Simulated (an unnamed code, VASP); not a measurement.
# Two plane-wave programs on Zr3Si2

The input INCAR:

```
SYSTEM = Zr3Si2
PREC = Accurate
ENCUT = 500
EDIFF = 1E-6
ISMEAR = 0
SIGMA = 0.1
LREAL = .FALSE.
LASPH = .TRUE.
NELM = 120
ALGO = Normal
ISIF = 2
LWAVE = .FALSE.
LCHARG = .TRUE.
GGA = CA
LELF = .TRUE.
LVHAR = .TRUE.
NBANDS = 55
GGA_COMPAT = .FALSE.
```

KPOINTS

```
regular mesh
0
G
  4 4 6
  0 0 0
```

The input POSCAR:

```
Zr3Si2
1.0
    7.1027713400      0.0000000000      0.0000000000
    0.0000000000      7.1027713400      0.0000000000
    0.0000000000      0.0000000000      3.7137365600
Zr Si
6 4
Direct
    0.1740746700      0.6740746700      0.5000000000
    0.8259253300      0.3259253300      0.5000000000
    0.3259253300      0.1740746700      0.5000000000
    0.6740746700      0.8259253300      0.5000000000
    0.0000000000      0.0000000000      0.0000000000
    0.5000000000      0.5000000000      0.0000000000
    0.6218543500      0.1218543500      0.0000000000
    0.3781456500      0.8781456500      0.0000000000
    0.8781456500      0.6218543500      0.0000000000
    0.1218543500      0.3781456500      0.0000000000
```

Input for the unnamed code:

```yaml
crystal:
  lattice:
    - [7.10277134, 0.0, 0.0]
    - [0.0, 7.10277134, 0.0]
    - [0.0, 0.0, 3.71373656]
  atoms:
    - { symbol: Zr, position: [0.17407467, 0.67407467, 0.5] }
    - { symbol: Zr, position: [0.82592533, 0.32592533, 0.5] }
    - { symbol: Zr, position: [0.32592533, 0.17407467, 0.5] }
    - { symbol: Zr, position: [0.67407467, 0.82592533, 0.5] }
    - { symbol: Zr, position: [0.0, 0.0, 0.0] }
    - { symbol: Zr, position: [0.5, 0.5, 0.0] }
    - { symbol: Si, position: [0.62185435, 0.12185435, 0.0] }
    - { symbol: Si, position: [0.37814565, 0.87814565, 0.0] }
    - { symbol: Si, position: [0.87814565, 0.62185435, 0.0] }
    - { symbol: Si, position: [0.12185435, 0.37814565, 0.0] }
basis:
  ecutwfc: 420
kpoints:
  mp_grid: { grid: [4, 4, 6] }
hamiltonian:
  xc: lda
scf:
  occupations: { method: gaussian, width: 0.1 }
output:
  forces: true
  stress: true
  eigenvalues: true
```

Alike in both runs: task single point; functional LDA; k mesh 4 × 4 × 6; occupations gaussian, width 0.1 eV; no spin polarisation.

|  | VASP | unnamed code |
| --- | --- | --- |
| version | VASP 6.6.1 | unnamed code |
| potentials or method | VASP PAW LDA potentials, release 64 (Zr_sv, Si) | scalar-relativistic, plane waves, PAW |
| plane-wave cutoff (eV) | 500 | 420 |
| valence electrons in the cell | 88 | 88 |

```csv
,VASP,unnamed code,unnamed code less VASP
gap on the k mesh at the Fermi level (eV),none,none,-
pressure (GPa),-6.5,-6.7,-0.21
"traceless stress, the component that is largest in VASP (GPa)",-0.30,-0.29,+0.017
rms of the force components (eV/Å),0.034,0.036,+0.0024
```

LDA's correlation is that of Perdew and Zunger in VASP and of Perdew and Wang (1992) in the unnamed code. Atom by atom the forces differ by 0.003 eV/Å (rms over components). A gap of «none» marks a metal or a gap that the smearing closes.

Run times:

|  | unnamed code | VASP |
| --- | --- | --- |
| wall time | 4.2 s | not given |
| run on | 4 threads | 1 core |
| processor | virtual AMD Turin (Zen 5) | virtual AMD Turin |
| launch command | `dft run input.yaml --threads 4 --pin off --max-ram 12288MiB --backend cpu --events-out ev --progress --plain --runs-dir out` | `mpirun -np 1 vasp_std > vasp.out` |

Each run was timed once on a shared host, so it is rough. A run may also have computed things that aren't shown. The unnamed code was a development build. These times show the scale of the cost.
